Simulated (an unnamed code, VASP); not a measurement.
# GaS2 in VASP and in the unnamed code

```
Ga S
1.0
     3.67998    2.12464    5.98613
    -3.67998    2.12464    5.98613
     0.00000   -4.24928    5.98613
Ga S
2 4
Direct
  0.62535 0.62535 0.62535
  0.37465 0.37465 0.37465
  0.50000 0.50000 0.50000
  0.50000 0.50000 0.00000
  0.00000 0.50000 0.50000
  0.50000 0.00000 0.50000
```

Alike in both runs: functional PBE; k mesh 6 × 6 × 6; occupations gaussian, width 0.1 eV; no spin polarisation.

The unnamed code relaxed the structure, and its values are those at the end. VASP's run is a single point on that final structure, the one shown.

|  | VASP | unnamed code |
| --- | --- | --- |
| version | VASP 6.6.1 | unnamed code |
| potentials or method | VASP PAW PBE potentials, release 64 (Ga_d, S) | scalar-relativistic, plane waves, PAW |
| plane-wave cutoff (eV) | 520 | 420 |
| valence electrons in the cell | 50 | 50 |

|  | VASP | unnamed code | unnamed code less VASP |
| --- | --- | --- | --- |
| gap on the k mesh at the Fermi level (eV) | none | none | - |
| pressure (GPa) | 0.0 | 0.0 | +0.03 |

A gap of «none» marks a metal or a gap that the smearing closes.

How long it took:

- unnamed code: 76 s of wall time on 1 thread of an Intel Xeon Platinum 8488C (Sapphire Rapids), started by `dft run input.yaml --threads 1 --pin off --max-ram 2560MiB --backend cpu --events-out ev --progress --plain --runs-dir out`.

Each time is that of a single run on a host shared with other jobs, which can slow it. The unnamed code's time covers its whole relaxation, of 6 steps. The unnamed code was a development build. These times show the scale of the cost.
